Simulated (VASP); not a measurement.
# TiTe (Pm-3m) in VASP: notebook

The runs below take TiTe through relaxation of cell and atoms, single point, with PBEsol, LDA+U.

Everything below comes from runs of VASP 6.6.1. Logs are shortened: lines on timing, memory, paths and dates and some standing lists are left out, and cuts for length are marked.

**1. The cell of the first run**

The structure is cubic, space group Pm-3m (No. 221). Conventional cell: a = 3.631 Å, b = 3.631 Å, c = 3.631 Å, α = 90.00°, β = 90.00°, γ = 90.00°. Within 4.1 Å of Ti (site symmetry m-3m) lie 8 Te at 3.14 Å and 6 Ti at 3.63 Å. Te (site symmetry m-3m) has 8 Ti at 3.14 Å and 6 Te at 3.63 Å within 4.1 Å.

**2. Relaxation of cell and atoms, PBEsol**

The input, INCAR:

```
ALGO = Normal
EDIFF = 1E-7
EDIFFG = -0.01
ENCUT = 500
GGA = PS
GGA_COMPAT = F
IBRION = 2
ISIF = 3
ISMEAR = -1
LASPH = T
LCHARG = F
LREAL = F
LWAVE = F
NELM = 120
NELMIN = 4
NSW = 60
PREC = Accurate
SIGMA = 0.05
```

The input, KPOINTS:

```
k-points
0
Gamma
  7 7 7
```

The input, POSCAR:

```
TiTe
1.0
    3.6310931200      0.0000000000      0.0000000000
    0.0000000000      3.6310931200      0.0000000000
    0.0000000000      0.0000000000      3.6310931200
Ti Te
1 1
Direct
    0.0000000000      0.0000000000      0.0000000000
    0.5000000000      0.5000000000      0.5000000000
```

Potentials or basis: VASP PAW PBE potentials, release 64 (Ti_sv, Te).

Started as:

```
> cat potpaw_PBE.64/Ti_sv/POTCAR potpaw_PBE.64/Te/POTCAR > POTCAR
> mpirun -np 1 vasp_std > vasp.out
```

OUTCAR:

```text
EDIFF = 1E-7
   EDIFFG = -0.01
   ENCUT = 500
   GGA = PS
   IBRION = 2
   ISIF = 3
   ISMEAR = -1
   LASPH = T
   LREAL = F
   NELM = 120
   NELMIN = 4
   NSW = 60
   PREC = Accurate

 ion  position               nearest neighbor table
   1  0.000  0.000  0.000-   2 3.14   2 3.14   2 3.14   2 3.14   2 3.14   2 3.14   2 3.14   2 3.14

   2  0.500  0.500  0.500-   1 3.14   1 3.14   1 3.14   1 3.14   1 3.14   1 3.14   1 3.14   1 3.14

  LATTYP: Found a simple cubic cell.
 ALAT       =     3.6310931200

  Lattice vectors:

 A1 = (   3.6310931200,   0.0000000000,   0.0000000000)
 A2 = (   0.0000000000,   3.6310931200,   0.0000000000)
 A3 = (   0.0000000000,   0.0000000000,   3.6310931200)

Analysis of symmetry for initial positions (statically):
=====================================================================
 Subroutine PRICEL returns:
 Original cell was already a primitive cell.

 Routine SETGRP: Setting up the symmetry group for a
 simple cubic supercell.

 Subroutine GETGRP returns: Found 48 space group operations
 (whereof 48 operations were pure point group operations)
 out of a pool of 48 trial point group operations.

The static configuration has the point symmetry O_h .

Analysis of symmetry for dynamics (positions and initial velocities):
=====================================================================
 Subroutine PRICEL returns:
 Original cell was already a primitive cell.

 Routine SETGRP: Setting up the symmetry group for a
 simple cubic supercell.

 Subroutine GETGRP returns: Found 48 space group operations
 (whereof 48 operations were pure point group operations)
 out of a pool of 48 trial point group operations.

The dynamic configuration has the point symmetry O_h .

 Subroutine INISYM returns: Found 48 space group operations
 (whereof 48 operations are pure point group operations),
 and found     1 'primitive' translations

----------------------------------------------------------------------------------------

                                     Primitive cell

  volume of cell :      47.8754

  direct lattice vectors                    reciprocal lattice vectors
     3.631093120  0.000000000  0.000000000     0.275399161  0.000000000  0.000000000
     0.000000000  3.631093120  0.000000000     0.000000000  0.275399161  0.000000000
     0.000000000  0.000000000  3.631093120     0.000000000  0.000000000  0.275399161

  length of vectors
     3.631093120  3.631093120  3.631093120     0.275399161  0.275399161  0.275399161

  position of ions in fractional coordinates (direct lattice)
     0.000000000  0.000000000  0.000000000
     0.500000000  0.500000000  0.500000000
[... 65 lines left out ...]
   ICHARG =      2    charge: 1-file 2-atom 10-const
   ISPIN  =      1    spin polarized calculation?
   LNONCOLLINEAR =      F non collinear calculations
   LSORBIT =      F    spin-orbit coupling
   LASPH  =      T    aspherical Exc in radial PAW
   ENCUT  =  500.0 eV  36.75 Ry    6.06 a.u.   6.62  6.62  6.62*2*pi/ulx,y,z
   NELM   =    120;   NELMIN=  4; NELMDL= -5     # of ELM steps
   EDIFF  = 0.1E-06   stopping-criterion for ELM
   LREAL  =      F    real-space projection
   EDIFFG = -.1E-01   stopping-criterion for IOM
   NSW    =     60    number of steps for IOM
   IBRION =      2    ionic relax: 0-MD 1-quasi-New 2-CG
   NFREE  =      1    steps in history (QN), initial steepest desc. (CG)
   ISIF   =      3    stress and relaxation
   ISYM   =      2    0-nonsym 1-usesym 2-fastsym
   POTIM  = 0.5000    time-step for ionic-motion
   TEBEG  =    0.0;   TEEND  =   0.0 temperature during run
   PSTRESS=    0.0 pullay stress
   NELECT =      18.0000    total number of electrons
   NUPDOWN=      -1.0000    fix difference up-down
   EMIN   =  10.00;   EMAX   =-10.00  energy-range for DOS
   EFERMI =   0.00;   METHOD = LEGACY
   ISMEAR =    -1;   SIGMA  =   0.05  broadening in eV -4-tet -1-fermi 0-gaus
   EFERMI_NEDOS =   21; number of points for ismear=-14 and -15
   IALGO  =     38    algorithm
   IMIX   =      4    mixing-type and parameters
     AMIX     =   0.40;   BMIX     =  1.00
     AMIX_MAG =   1.60;   BMIX_MAG =  1.00
  volume/ion in A,a.u.               =      23.94       161.54
  Fermi-wavevector in a.u.,A,eV,Ry     =   1.181576  2.232855 18.995387  1.396122
  Thomas-Fermi vector in A             =   2.317847
   LORBIT       =      0    0 simple, 1 ext, 2 COOP (PROOUT), +10 PAW based schemes
   GGA     = PS    functional components
   LHFCALC =     F    Hartree Fock is set to
   AEXX    =    0.0000 exact exchange contribution
   IVDW    =     0    specifies the selected vdW correction
   LEPSILON=     F    determine dielectric tensor
   LRPA    =     F    only Hartree local field effects (RPA)
 conjugate gradient relaxation of ions
 non-spin polarized calculation
  energy-cutoff  :      500.00
  volume of cell :       47.88
 maximum number of plane-waves:      1235
 NGX is ok and might be reduce to    28
   NGX = 13   NGY = 13   NGZ = 13

--------------------------------------- Ionic step        1  -------------------------------------------

 number of electron      17.9999999 magnetization

 Free energy of the ion-electron system (eV)
  ---------------------------------------------------
  ext. energy  EPLUGINS =         0.00000000
  ---------------------------------------------------
  free energy    TOTEN  =       -12.40897478 eV

  energy without entropy =      -12.39311618  energy(sigma->0) =      -12.40104548

 E-fermi :   8.0295     XC(G=0): -10.5490

 val. band max:        7.9991680114   @ k =   0.4286   0.2857   0.2857
 cond. band min:       8.0404524346   @ k =   0.4286   0.2857   0.2857
 fundamental gap:      0.0412844231
 Fermi energy:         8.0295070795

 k-point     1 :       0.0000    0.0000    0.0000
  band No.  band energies     occupation
      1     -49.3926      2.00000
      2     -25.7201      2.00000
      3     -25.7201      2.00000
      4     -25.7201      2.00000
      5      -4.9764      2.00000
      6       6.9343      2.00000
      7       6.9343      2.00000
      8       6.9343      2.00000
      9       6.9475      2.00000
     10       6.9475      2.00000
     11       8.8632      0.00000
     12       8.8632      0.00000
     13       8.8632      0.00000
[... 481 lines left out ...]
--------------------------------------- Ionic step        6  -------------------------------------------

 number of electron      18.0000010 magnetization

 Free energy of the ion-electron system (eV)
  ---------------------------------------------------
  ext. energy  EPLUGINS =         0.00000000
  ---------------------------------------------------
  free energy    TOTEN  =       -12.91065141 eV

  energy without entropy =      -12.89503584  energy(sigma->0) =      -12.90284362

 E-fermi :  10.7016     XC(G=0): -11.5546

 val. band max:       10.6892075561   @ k =   0.1429   0.1429   0.1429
 cond. band min:      10.7804382303   @ k =   0.2857   0.2857   0.2857
 fundamental gap:      0.0912306742
 Fermi energy:        10.7015764658

 k-point     1 :       0.0000    0.0000    0.0000
  band No.  band energies     occupation
      1     -46.2557      2.00000
      2     -22.6012      2.00000
      3     -22.6012      2.00000
      4     -22.6012      2.00000
      5      -3.5705      2.00000
      6       9.1617      2.00000
      7       9.1617      2.00000
      8       9.7882      2.00000
      9       9.7882      2.00000
     10       9.7882      2.00000
     11      11.9083      0.00000
     12      11.9083      0.00000
     13      11.9083      0.00000
[... 331 lines left out ...]
  FREE ENERGIE OF THE ION-ELECTRON SYSTEM (eV)
  ---------------------------------------------------
  free  energy   TOTEN  =       -12.9106514086 eV

  energy  without entropy=      -12.8950358375  energy(sigma->0) =      -12.90284362

 reached required accuracy - stopping structural energy minimisation
```

OSZICAR:

```text
N       E                     dE             d eps       ncg     rms          rms(c)
DAV:   1     0.125694308243E+03    0.12569E+03   -0.85482E+03   520   0.131E+03
DAV:   2    -0.376190636486E+01   -0.12946E+03   -0.12676E+03   525   0.345E+02
DAV:   3    -0.138909869460E+02   -0.10129E+02   -0.99917E+01   831   0.902E+01
[... 83 lines left out ...]
DAV:   7    -0.129106512813E+02   -0.49487E-05   -0.83314E-06   785   0.220E-02    0.110E-02
DAV:   8    -0.129106513276E+02   -0.46295E-07   -0.12120E-06   634   0.774E-03    0.401E-03
DAV:   9    -0.129106515188E+02   -0.19120E-06   -0.34427E-07   529   0.698E-03    0.113E-02
DAV:  10    -0.129106514177E+02    0.10113E-06   -0.73456E-08   270   0.365E-03    0.481E-03
DAV:  11    -0.129106514086E+02    0.90326E-08   -0.35744E-08   260   0.224E-03
   6 F= -.12910651E+02 E0= -.12902844E+02  d E =-.956878E-04
```

CONTCAR:

```text
TiTe
   1.00000000000000
     3.3793751093330409   -0.0000000000000000   -0.0000000000000000
    -0.0000000000000000    3.3793751093330409    0.0000000000000000
    -0.0000000000000000    0.0000000000000000    3.3793751093330409
  Ti              Te
     1     1
Direct
     0.0000000000000000    0.0000000000000000    0.0000000000000000
     0.5000000000000000    0.5000000000000000    0.5000000000000000

  0.00000000E+00  0.00000000E+00  0.00000000E+00
  0.00000000E+00  0.00000000E+00  0.00000000E+00
```

Wall time 78 s (1 thread of AMD EPYC (Zen 3), shared host); peak memory 0.14 GiB.

What came out:

```yaml
Free_energy: -12.9107 eV
Relaxed_volume: 19.30 Å³/atom
Relaxed_cell: a = 3.379 Å, b = 3.379 Å, c = 3.379 Å, α = 90.00°, β = 90.00°, γ = 90.00°
Space_group_after_relaxing_to_0.1_Å: Pm-3m (No. 221)
Energy_gained_by_relaxing: 250.8 meV/atom
Ionic_steps: 6
Pressure_after_relaxing: 0.0 GPa
Band_gap_on_the_k_mesh: zero (bands 9 and 10 overlap by 1.69 eV)
```

Step by step:
| step | energy change (eV) | largest force (eV/Å) | pressure (GPa) | volume (Å³) |
| --- | --- | --- | --- | --- |
| 1 | 0.0000 | 0.0000 | -14.20 | 47.88 |
| 2 | -0.3366 | 0.0000 | 14.72 | 34.63 |
| 3 | -0.5016 | 0.0000 | -0.18 | 38.66 |
| 4 | -0.5016 | 0.0000 | 0.29 | 38.49 |
| 5 | -0.5016 | 0.0000 | -0.20 | 38.67 |
| 6 | -0.5017 | 0.0000 | 0.00 | 38.59 |

Final structure:
```
Ti Te
1.0
     3.37938    0.00000    0.00000
     0.00000    3.37938    0.00000
     0.00000    0.00000    3.37938
Ti Te
1 1
Direct
  0.00000 0.00000 0.00000
  0.50000 0.50000 0.50000
```

Levels at points of the mesh, in eV from the Fermi level:
```csv
k point,band 6,band 7,band 8,band 9,band 10,band 11,band 12,band 13
"(0.00, 0.00, 0.00)",-1.54,-1.54,-0.91,-0.91,-0.91,1.21,1.21,1.21
```

Caveat: the volume moved by over 15 % at a fixed basis, so the end points are rough; the PAW data sets were made with another functional, which shifts forces and pressure a little; spin-orbit coupling is left out, which moves the levels of the heavy elements.

**3. Single point, LDA+U**

The input, INCAR:

```
SYSTEM = TiTe
  PREC = Accurate
  ENCUT = 500
  EDIFF = 1E-6
  ISMEAR = -1
  SIGMA = 0.05
  LREAL = .False.
  LASPH = .True.
  NELM = 200
  ALGO = Normal
  ISIF = 2
  LWAVE = .False.
  LCHARG = .True.
  LMAXMIX = 4
  LDAU = .True.
  LDAUTYPE = 2
  LDAUL = 2 -1
  LDAUU = 8 0
  LDAUJ = 0 0
  LDAUPRINT = 1
  LELF = .True.
  LVHAR = .True.
  NBANDS = 16
  GGA_COMPAT = .False.
```

The input, KPOINTS:

```
Automatic mesh
0
Gamma
  7 7 7
  0 0 0
```

POSCAR is that of step 2.

Potentials or basis: VASP PAW LDA potentials, release 64 (Ti_sv, Te).

Started as:

```
> cat potpaw_LDA.64/Ti_sv/POTCAR potpaw_LDA.64/Te/POTCAR > POTCAR
> mpirun -np 1 vasp_std > vasp.out
```

Wall time 8.2 s (1 thread of Intel Xeon 8481C, shared host); peak memory 0.15 GiB.

It converged, with:

```
Free energy            : -7.3592 eV
Pressure               : -10.4 GPa
Band gap on the k mesh : zero (bands 9 and 10 overlap by 1.72 eV)
```

Levels at points of the mesh, in eV from the Fermi level:
```csv
k point,band 5,band 6,band 7,band 8,band 9,band 10,band 11,band 12,band 13,band 14
"(0.00, 0.00, 0.00)",-13.05,-1.35,-1.35,-1.20,-1.20,-1.20,1.29,2.12,2.12,2.12
```

Eigenvalues of the final occupation matrices:
| site | spin | trace | eigenvalues |
| --- | --- | --- | --- |
| site 1 d | 1 | 0.82 | 0.07 0.07 0.07 0.31 0.31 |
| site 1 d | 2 | 0.82 | 0.07 0.07 0.07 0.31 0.31 |

Caveat: the cell stands under tension; spin-orbit coupling is left out, which moves the levels of the heavy elements; U without spin polarisation on a metal has little footing; the U is typed as a test and isn't derived for this compound.

The gap in the log of VASP goes by the Fermi energy; the results here count the filled bands.